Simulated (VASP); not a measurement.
Here is a VASP 6.6.1 calculation.

The input POSCAR:

```
CsCl
1.0
    8.2736647987      0.0000000000      0.0000000000
    0.0000000000      8.2736647987      0.0000000000
    0.0000000000      0.0000000000      8.2736647987
Cs Cl
8 8
Direct
   -0.0300849752     -0.0248473929      0.0119693029
    0.0111842820     -0.0173904797      0.5135019491
    0.0203671534      0.5213196455      0.0095354359
    0.0121244941      0.5087457738      0.4593555688
    0.5268037932     -0.0408145614      0.0467002241
    0.4970557909      0.0203285973      0.4818223964
    0.4924249530      0.4906245417      0.0213696112
    0.4768926583      0.4883572272      0.5065385294
    0.2768461203      0.2846766285      0.2440570230
    0.2620837383      0.2592319186      0.7582670017
    0.2702898962      0.7221877059      0.1994410023
    0.2168149235      0.7393382677      0.7060701808
    0.7041522882      0.2364438308      0.2431550043
    0.7788060257      0.1995601756      0.6981796025
    0.7847669875      0.6972346766      0.1868896115
    0.7626389458      0.7721643498      0.7537314058
```

INCAR.step1

```
SYSTEM = CsCl
ALGO = Normal ; EDIFF = 1E-5
ENCUT = 440 ; GGA = PE
GGA_COMPAT = .False. ; ISMEAR = -1
LASPH = .True. ; LCHARG = .False.
LREAL = .False. ; LWAVE = .True.
NBANDS = 78 ; NELM = 120
PREC = Accurate ; SIGMA = 0.19
```

Contents of INCAR.step2:

```
SYSTEM = CsCl
ALGO = Normal ; EDIFF = 1E-6
ENCUT = 440 ; GGA_COMPAT = .False.
ISIF = 2 ; ISMEAR = -1
ISTART = 1 ; LASPH = .True.
LCHARG = .False. ; LMIXTAU = .True.
LREAL = .False. ; LWAVE = .False.
METAGGA = R2SCAN ; NBANDS = 78
NELM = 120 ; PREC = Accurate
SIGMA = 0.19
```

The input KPOINTS:

```
k-points
0
Gamma
  2 2 2
  0 0 0
```

Potentials or basis: VASP PAW PBE potentials, release 64 (Cs_sv, Cl).

Command:

```sh
$ cat potpaw_PBE.64/Cs_sv/POTCAR potpaw_PBE.64/Cl/POTCAR > POTCAR
$ cp INCAR.step1 INCAR
$ mpirun -np 1 vasp_std > vasp.out
$ cp INCAR.step2 INCAR
$ mpirun -np 1 vasp_std > vasp.out
```

Problem. Predict the largest force.

Solution. 2.347 eV/Å.

Problem. Estimate the band gap on the k mesh.

Solution. 5.46 eV.

Forces in eV/Å, atoms in the order of the input:
```
Cs   0.783  0.901 -0.315
Cs   0.095  0.272 -0.658
Cs   0.560 -1.541 -1.679
Cs  -0.359 -0.447  0.479
Cs  -0.416  0.410 -1.095
Cs  -0.241 -0.424  0.707
Cs   0.661 -0.373 -1.227
Cs   0.560  0.307  0.311
Cl  -0.757 -0.869  0.207
Cl  -0.063 -0.281 -0.106
Cl  -0.332  0.868  1.055
Cl   0.621 -0.087  0.513
Cl   0.893  0.223 -0.018
Cl  -0.392  0.807  0.546
Cl  -1.217  0.766  1.629
Cl  -0.395 -0.533 -0.351
```

Caveat: the atoms stand as in a frame of molecular dynamics; the PAW data sets were made with another functional, which shifts forces and pressure a little; spin-orbit coupling is left out, which moves the levels of the heavy elements. A k mesh can miss the band edges.

Cost: the r2SCAN single point behind this (16 atoms in its input) took 20 min of wall time on one MPI rank of virtual AMD Turin. The host was shared with other jobs, which can slow a run.
